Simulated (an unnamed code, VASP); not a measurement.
**Al2O3: VASP beside the unnamed code**

```
CELL_PARAMETERS angstrom
2.96283 0.00000 0.00000
-1.48142 2.56589 0.00000
0.00000 0.00000 7.35050
ATOMIC_POSITIONS crystal
Al 0.00000 0.00000 0.27432
Al 0.00000 0.00000 0.72568
O 0.33333 0.66667 0.19509
O 0.66667 0.33333 0.80491
O 0.00000 0.00000 0.50000
```

Alike in both runs: functional LDA; k mesh 12 × 12 × 4; no spin polarisation.

The unnamed code relaxed the structure, and its values are those at the end. VASP's run is a single point on that final structure, the one shown.

```csv
,VASP,unnamed code
version,VASP 6.6.1,unnamed code
potentials or method,"VASP PAW LDA potentials, release 64 (Al, O), cutoff 520 eV","plane waves, PAW"
occupations,"gaussian, width 0.01 eV",fixed
valence electrons in the cell,24,24
```

```tsv
	VASP	unnamed code	unnamed code less VASP
pressure (GPa)	1.0	0.0	-0.97
rms of the force components (eV/Å)	0.052	0.000	-0.0516
```

LDA's correlation is that of Perdew and Zunger in VASP and of Perdew and Wang (1992) in the unnamed code.
